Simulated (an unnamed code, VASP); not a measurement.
## Cu: VASP beside the unnamed code

```
Cu
1.0
     0.00000    1.75882    1.75882
     1.75882    0.00000    1.75882
     1.75882    1.75882    0.00000
Cu
1
Direct
  0.00000 0.00000 0.00000
```

Alike in both runs: task single point; functional LDA; k mesh 15 × 15 × 15; occupations fermi-dirac, width 0.2 eV; no spin polarisation.

```csv
,VASP,unnamed code
version,VASP 6.6.1,unnamed code
potentials or method,"VASP PAW LDA potentials, release 64 (Cu), cutoff 520 eV","plane waves (420 eV) with PAW, scalar-relativistic"
valence electrons in the cell,11,19
```

The unnamed code gave:

```
pressure (GPa) : 0.2
```

**Question.** What did VASP give for the same quantities?

**Answer.** Pressure (GPa): 1.1.

LDA's correlation is that of Perdew and Zunger in VASP and of Perdew and Wang (1992) in the unnamed code. VASP's potentials hold 11 valence electrons a cell and the unnamed code's 19, so a difference there can come from the potentials and not from the codes.

Cost of the runs:

|  | VASP | unnamed code |
| --- | --- | --- |
| wall time | not given | 1.2 s |
| run on | 1 core | 2 threads |
| processor | AMD EPYC 7R13 (Zen 3) | Arm Neoverse N1 |
| launch command | `mpirun -np 1 vasp_std > vasp.out` | `dft run input.yaml --threads 2 --pin off --max-ram 5120MiB --backend cpu --events-out ev --progress --plain --runs-dir out` |

Each time is that of a single run on a shared host, so it is rough. A time includes anything else that the run computed. The unnamed code was a development build.
